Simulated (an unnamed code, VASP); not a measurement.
# One calculation of BN, two programs

POSCAR

```
BN
1.0
    0.0000000000      1.8640981174      1.7149702680
    1.8640981174      0.0000000000      1.7149702680
    1.8640981174      1.8640981174      0.0000000000
B N
1 1
Direct
    0.0000000000      0.0000000000      0.0000000000
    0.7500000000      0.7500000000      0.7500000000
```

File INCAR.step1:

```
PREC = Accurate ; ENCUT = 1460
ISMEAR = 0 ; SIGMA = 0.05
LREAL = False ; LASPH = True
NELM = 120 ; NBANDS = 11
GGA = PE ; ALGO = Normal
EDIFF = 1E-5 ; LWAVE = True
LCHARG = False ; GGA_COMPAT = False
```

File INCAR.step2:

```
PREC = Accurate ; ENCUT = 1460
EDIFF = 1E-6 ; ISMEAR = 0
SIGMA = 0.05 ; LREAL = False
LASPH = True ; NELM = 120
ALGO = Normal ; ISIF = 2
LWAVE = False ; LCHARG = False
METAGGA = R2SCAN ; LMIXTAU = True
NBANDS = 11 ; ISTART = 1
GGA_COMPAT = False
```

File KPOINTS:

```
regular mesh
0
Gamma
  12 12 12
```

Input for the unnamed code:

```yaml
crystal:
  lattice:
    - [0.0, 1.8640981174, 1.714970268]
    - [1.8640981174, 0.0, 1.714970268]
    - [1.8640981174, 1.8640981174, 0.0]
  atoms:
    - { symbol: B, position: [0.0, 0.0, 0.0] }
    - { symbol: "N", position: [0.75, 0.75, 0.75] }
basis:
  ecutwfc: 500
kpoints:
  mp_grid: { grid: [12, 12, 12] }
hamiltonian:
  xc: r2scan
scf:
  occupations: { method: gaussian, width: 0.05 }
output:
  forces: true
  stress: true
  eigenvalues: true
```

Alike in both runs: task single point; functional r2SCAN; k mesh 12 × 12 × 12; occupations gaussian, width 0.05 eV; no spin polarisation.

|  | VASP | unnamed code |
| --- | --- | --- |
| version | VASP 6.6.1 | unnamed code |
| potentials or method | VASP PAW PBE potentials, release 64 (B_h, N_h) | scalar-relativistic, plane waves, PAW |
| plane-wave cutoff (eV) | 1460 | 500 |
| valence electrons in the cell | 8 | 8 |

VASP gave:

```
gap on the k mesh at the Fermi level (eV)                     : 3.60
least direct gap on the mesh (eV)                             : 8.69
pressure (GPa)                                                : -5.7
traceless stress, the component that is largest in VASP (GPa) : 31.52
```

Q: Which values does the unnamed code return?

A: gap on the k mesh at the Fermi level (eV): 3.61; least direct gap on the mesh (eV): 8.71; pressure (GPa): -5.3; traceless stress, the component that is largest in VASP (GPa): 31.44.

VASP's potentials were made for PBE, not for r2SCAN. The functional is the same, so the differences come from potentials, cutoffs and numerics.

Time and hardware:

|  | unnamed code | VASP |
| --- | --- | --- |
| wall time | 8.5 s | not given |
| run on | 1 thread | 1 core |
| processor | Intel Xeon at 2.5 GHz (Skylake/Cascade Lake) | Intel Xeon Platinum 8375C (Ice Lake) |
| launch command | `dft run input.yaml --threads 1 --pin off --max-ram 2560MiB --backend cpu --events-out ev --progress --plain --runs-dir out` | `mpirun -np 1 vasp_std > vasp.out` |

Each time is that of a single run on a shared host, so it is rough. A run may also have computed things that aren't shown. The unnamed code was a development build.
